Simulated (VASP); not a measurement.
**PbW2: single point with PBE**

PbW2:

```
CELL_PARAMETERS angstrom
4.64279 0.00000 0.00000
-2.32140 4.02077 0.00000
0.00000 0.00000 3.12363
ATOMIC_POSITIONS crystal
Pb 0.00000 0.00000 0.77486
W 0.33333 0.66667 0.27508
W 0.66667 0.33333 0.27508
```

The cell was generated, and may not be a known phase.

- Program: VASP 6.6.1
- Task: single point
- Functional: PBE
- Potentials or basis: VASP PAW PBE potentials, release 64 (Pb_d, W_sv)
- Cutoff: 500 eV
- k mesh: 5 × 5 × 5
- Occupations: gaussian, width 0.2 eV
- Spin: no spin polarisation

```json
{
 "Pressure": "0.1 GPa",
 "Band gap on the k mesh": "zero (bands 21 and 22 overlap by 0.71 eV)"
}
```

Forces on the atoms (eV/Å):
```
Pb   0.000  0.000  0.003
W    0.000  0.000 -0.001
W    0.000  0.000 -0.001
```

Stress tensor (GPa, compression positive):
```
 0.23  0.00  0.00
 0.00  0.23  0.00
 0.00  0.00 -0.03
```

Levels at points of the mesh, in eV from the Fermi level:
```tsv
k point	band 18	band 19	band 20	band 21	band 22	band 23	band 24	band 25
(0.00, 0.00, 0.00)	-1.84	-0.98	-0.98	-0.61	0.00	0.00	2.48	2.48
```

Run time: 38 s on 1 thread of Intel(R) Xeon(R) Processor (Emerald Rapids) (shared host), peak memory 0.18 GiB.

Caveat: the k points lie up to 0.40 Å⁻¹ apart, too coarse for converged energies and pressures of a metal; spin-orbit coupling is left out, which moves the levels of the heavy elements.
